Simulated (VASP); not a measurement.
# MgSi4Ge4 in VASP: single point with PBE+D3(BJ)

Aim: the single point of MgSi4Ge4 with PBE+D3(BJ).

All numbers are computed with VASP 6.6.1; they aren't measurements. Logs are shortened: lines on timing, memory, paths and dates and some standing lists are left out, and cuts for length are marked.

**1. The cell of the first run**

The cell holds a slab with vacuum, 9 atoms: a = 7.841 Å, b = 7.841 Å, c = 16.088 Å, α = 90.00°, β = 90.00°, γ = 120.00°.

**2. Single point, PBE+D3(BJ)**

INCAR reads:

```
SYSTEM = MgSi4Ge4
PREC = Accurate
ENCUT = 520
EDIFF = 1E-6
ISMEAR = 0
SIGMA = 0.1
LREAL = .FALSE.
LASPH = .TRUE.
NELM = 120
ALGO = Normal
ISIF = 2
LWAVE = .FALSE.
LCHARG = .FALSE.
LDIPOL = .TRUE.
IDIPOL = 3
DIPOL = 0.5 0.5 0.286
GGA = PE
IVDW = 12
NBANDS = 47
GGA_COMPAT = .FALSE.
NELMDL = -8
```

KPOINTS reads:

```
Automatic mesh
0
G
  6 6 1
  0 0 0
```

POSCAR reads:

```
MgSi4Ge4
1.0
    7.8413033376     -0.0000000001      0.0000000000
   -3.9206516688      6.7907678892      0.0000000000
    0.0000000000      0.0000000000     16.0880094426
Si Ge Mg
4 4 1
Direct
    0.1666666667      0.3333333334      0.2851819213
    0.1666666667      0.8333333334      0.2851819213
    0.6666666667      0.3333333334      0.2851819213
    0.6666666667      0.8333333333      0.2851819213
    0.3333333333      0.1666666667      0.2486323752
    0.3333333333      0.6666666666      0.2486323752
    0.8333333333      0.1666666667      0.2486323752
    0.8333333333      0.6666666666      0.2486323752
    0.3333333333      0.4166666666      0.4432251422
```

Potentials or basis: VASP PAW PBE potentials, release 64 (Si, Ge_d, Mg).

Command:

```console
> cat potpaw_PBE.64/Si/POTCAR potpaw_PBE.64/Ge_d/POTCAR potpaw_PBE.64/Mg/POTCAR > POTCAR
> mpirun -np 1 vasp_std > vasp.out
```

OUTCAR:

```text
SYSTEM = MgSi4Ge4
   PREC = Accurate
   ENCUT = 520
   EDIFF = 1E-6
   ISMEAR = 0
   LREAL = .FALSE.
   LASPH = .TRUE.
   NELM = 120
   ISIF = 2
   GGA = PE
   IVDW = 12
   NELMDL = -8
 IVDW          = 12

 ion  position               nearest neighbor table
   1  0.167  0.333  0.285-   6 2.34   5 2.34   7 2.34   9 2.78
   2  0.167  0.833  0.285-   5 2.34   8 2.34   6 2.34
   3  0.667  0.333  0.285-   8 2.34   7 2.34   5 2.34
   4  0.667  0.833  0.285-   8 2.34   6 2.34   7 2.34
   5  0.333  0.167  0.249-   2 2.34   1 2.34   3 2.34
   6  0.333  0.667  0.249-   1 2.34   4 2.34   2 2.34
   7  0.833  0.167  0.249-   3 2.34   1 2.34   4 2.34
   8  0.833  0.667  0.249-   3 2.34   4 2.34   2 2.34
   9  0.333  0.417  0.443-   1 2.78

  LATTYP: Found a hexagonal cell.
 ALAT       =     7.8413033376
 C/A-ratio  =     2.0517009418

  Lattice vectors:

 A1 = (   7.8413033376,  -0.0000000001,   0.0000000000)
 A2 = (  -3.9206516688,   6.7907678892,   0.0000000000)
 A3 = (   0.0000000000,   0.0000000000,  16.0880094426)

Analysis of symmetry for initial positions (statically):
=====================================================================
 Subroutine PRICEL returns:
 Original cell was already a primitive cell.

 Routine SETGRP: Setting up the symmetry group for a
 hexagonal supercell.

 Subroutine GETGRP returns: Found  2 space group operations
 (whereof  1 operations were pure point group operations)
 out of a pool of 24 trial point group operations.

The static configuration has the point symmetry C_1 .
 The point group associated with its full space group is C_1h.

Analysis of symmetry for dynamics (positions and initial velocities):
=====================================================================
 Subroutine PRICEL returns:
 Original cell was already a primitive cell.

 Routine SETGRP: Setting up the symmetry group for a
 hexagonal supercell.

 Subroutine GETGRP returns: Found  2 space group operations
 (whereof  1 operations were pure point group operations)
 out of a pool of 24 trial point group operations.

The dynamic configuration has the point symmetry C_1 .
 The point group associated with its full space group is C_1h.

 Subroutine INISYM returns: Found  2 space group operations
[... 107 lines left out ...]
   POTIM  = 0.5000    time-step for ionic-motion
   TEBEG  =    0.0;   TEEND  =   0.0 temperature during run
   PSTRESS=    0.0 pullay stress
   NELECT =      74.0000    total number of electrons
   NUPDOWN=      -1.0000    fix difference up-down
   EMIN   =  10.00;   EMAX   =-10.00  energy-range for DOS
   EFERMI =   0.00;   METHOD = LEGACY
   ISMEAR =     0;   SIGMA  =   0.10  broadening in eV -4-tet -1-fermi 0-gaus
   EFERMI_NEDOS =   21; number of points for ismear=-14 and -15
   IALGO  =     38    algorithm
   IMIX   =      4    mixing-type and parameters
     AMIX     =   0.40;   BMIX     =  1.00
     AMIX_MAG =   1.60;   BMIX_MAG =  1.00
  volume/ion in A,a.u.               =      95.18       642.34
  Fermi-wavevector in a.u.,A,eV,Ry     =   0.723684  1.367564  7.125622  0.523718
  Thomas-Fermi vector in A             =   1.813963
   LORBIT       =      0    0 simple, 1 ext, 2 COOP (PROOUT), +10 PAW based schemes
   GGA     = PE    functional components
   LHFCALC =     F    Hartree Fock is set to
   AEXX    =    0.0000 exact exchange contribution
   IVDW    =    12    specifies the selected vdW correction
   LEPSILON=     F    determine dielectric tensor
   LRPA    =     F    only Hartree local field effects (RPA)
 non-spin polarized calculation
 Gauss-broadening in eV      SIGMA  =   0.10
  energy-cutoff  :      520.00
  volume of cell :      856.66
 maximum number of plane-waves:     23129
 NGX is ok and might be reduce to    60
   NGX = 29   NGY = 29   NGZ = 59

 number of electron      74.0000023 magnetization

 dipolmoment           0.000000      0.000000     -0.127684 electrons x Angstroem

 Free energy of the ion-electron system (eV)
  ---------------------------------------------------
  ext. energy  EPLUGINS =         0.00000000
  ---------------------------------------------------
  free energy    TOTEN  =       -35.48609548 eV

  energy without entropy =      -35.47926567  energy(sigma->0) =      -35.48268058

 E-fermi :  -2.0586     XC(G=0):  -3.2404

 val. band max:       -2.1541595294   @ k =  -0.1667   0.5000   0.0000
 cond. band min:      -2.0077887275   @ k =   0.3333   0.3333   0.0000
 fundamental gap:      0.1463708019
 Fermi energy:        -2.0586395135

 k-point     1 :       0.0000    0.0000    0.0000
  band No.  band energies     occupation
      1     -26.6371      2.00000
      2     -26.6126      2.00000
      3     -26.6094      2.00000
      4     -26.6079      2.00000
      5     -26.6047      2.00000
      6     -26.5846      2.00000
[... 639 lines left out ...]
     46       1.3062      0.00000
     47       1.4042      0.00000

------------------------ aborting loop because EDIFF is reached ----------------------------------------

 vacuum level on the upper side and lower side of the slab       (xc-potential included)        -0.525        -0.012

 Edisp (eV)   -1.63661

 E8    (eV) :    -0.7494

  FORCE on cell =-STRESS in cart. coord.  units (eV):
  Direction    XX          YY          ZZ          XY          YZ          ZX
  --------------------------------------------------------------------------------------
  -------------------------------------------------------------------------------------
  Total      -0.14342     0.27621     0.31382    -0.36341     0.24612     0.42629
  in kB      -0.26823     0.51659     0.58692    -0.67967     0.46031     0.79727
  external pressure =        0.28 kB  Pullay stress =        0.00 kB

 VOLUME and BASIS-vectors are now :
 -----------------------------------------------------------------------------
  energy-cutoff  :      520.00
  volume of cell :      856.66
      direct lattice vectors                 reciprocal lattice vectors
     7.841303338 -0.000000000  0.000000000     0.127529820  0.073629376  0.000000000
    -3.920651669  6.790767889  0.000000000     0.000000000  0.147258751  0.000000000
     0.000000000  0.000000000 16.088009443     0.000000000  0.000000000  0.062158094

 POSITION                                       TOTAL-FORCE (eV/Angst)
 -----------------------------------------------------------------------------------
      0.00000      2.26359      4.58801        -0.070120     -0.040484      0.343481
     -1.96033      5.65897      4.58801         0.118642      0.068498     -0.000423
      3.92065      2.26359      4.58801        -0.081943     -0.013465      0.152390
      1.96033      5.65897      4.58801        -0.052632     -0.064232      0.152390
      1.96033      1.13179      4.00000         0.203184     -0.211789     -0.249475
     -0.00000      4.52718      4.00000        -0.081823      0.281857     -0.249475
      5.88098      1.13179      4.00000        -0.099348     -0.057359     -0.188604
      3.92065      4.52718      4.00000        -0.088292     -0.050976      0.039357
      0.98016      2.82949      7.13061         0.152333      0.087949      0.000358
 -----------------------------------------------------------------------------------
    total drift:                               -0.000010     -0.000005     -0.011348

  FREE ENERGIE OF THE ION-ELECTRON SYSTEM (eV)
  ---------------------------------------------------
  free  energy   TOTEN  =       -37.1227053440 eV

  energy  without entropy=      -37.1158755326  energy(sigma->0) =      -37.11929044

 vacuum level on the upper side and lower side of the slab         1.594         2.121
```

OSZICAR:

```text
N       E                     dE             d eps       ncg     rms          rms(c)
DAV:   1     0.516661791173E+03    0.51666E+03   -0.32860E+04  1446   0.158E+03
DAV:   2     0.338798227305E+02   -0.48278E+03   -0.47041E+03  1541   0.327E+02
DAV:   3    -0.340129177160E+02   -0.67893E+02   -0.67132E+02  1654   0.145E+02
[... 18 lines left out ...]
DAV:  22    -0.354860727992E+02   -0.65974E-04   -0.94804E-06  1045   0.694E-03    0.906E-04
DAV:  23    -0.354860846261E+02   -0.11827E-04   -0.11898E-06  1055   0.414E-03    0.578E-04
DAV:  24    -0.354860930720E+02   -0.84459E-05   -0.13412E-06  1009   0.227E-03    0.333E-04
DAV:  25    -0.354860948596E+02   -0.17876E-05   -0.19192E-07   998   0.195E-03    0.201E-04
DAV:  26    -0.354860954829E+02   -0.62336E-06   -0.94556E-08   921   0.792E-04
   1 F= -.37122705E+02 E0= -.37119290E+02  d E =-.682981E-02
```

Run time: 27 min. Hardware: 1 thread of Intel Xeon 8259CL, shared host; peak memory 1.1 GiB.

What came out:

```
Free energy                : -37.1227 eV
Largest force              : 0.385 eV/Å
Band gap on the k mesh     : 0.15 eV (least direct gap 0.27 eV)
Dispersion energy per atom : -0.182 eV
```

Forces on the atoms (eV/Å):
```
Si  -0.070 -0.040  0.343
Si   0.119  0.068  0.000
Si  -0.082 -0.013  0.152
Si  -0.053 -0.064  0.152
Ge   0.203 -0.212 -0.249
Ge  -0.082  0.282 -0.249
Ge  -0.099 -0.057 -0.189
Ge  -0.088 -0.051  0.039
Mg   0.152  0.088  0.000
```

Levels at points of the mesh, in eV from the valence-band top:
```
           k point  band 34  band 35  band 36  band 37  band 38  band 39  band 40  band 41
(0.00, 0.00, 0.00)    -1.18    -0.89    -0.88    -0.42     0.33     0.48     0.63     1.18
(0.50, 0.00, 0.00)    -1.78    -1.44    -1.34    -0.05     0.79     0.93     1.62     1.64
(0.00, 0.50, 0.00)    -1.78    -1.53    -1.28    -0.02     0.75     0.93     1.65     1.71
```
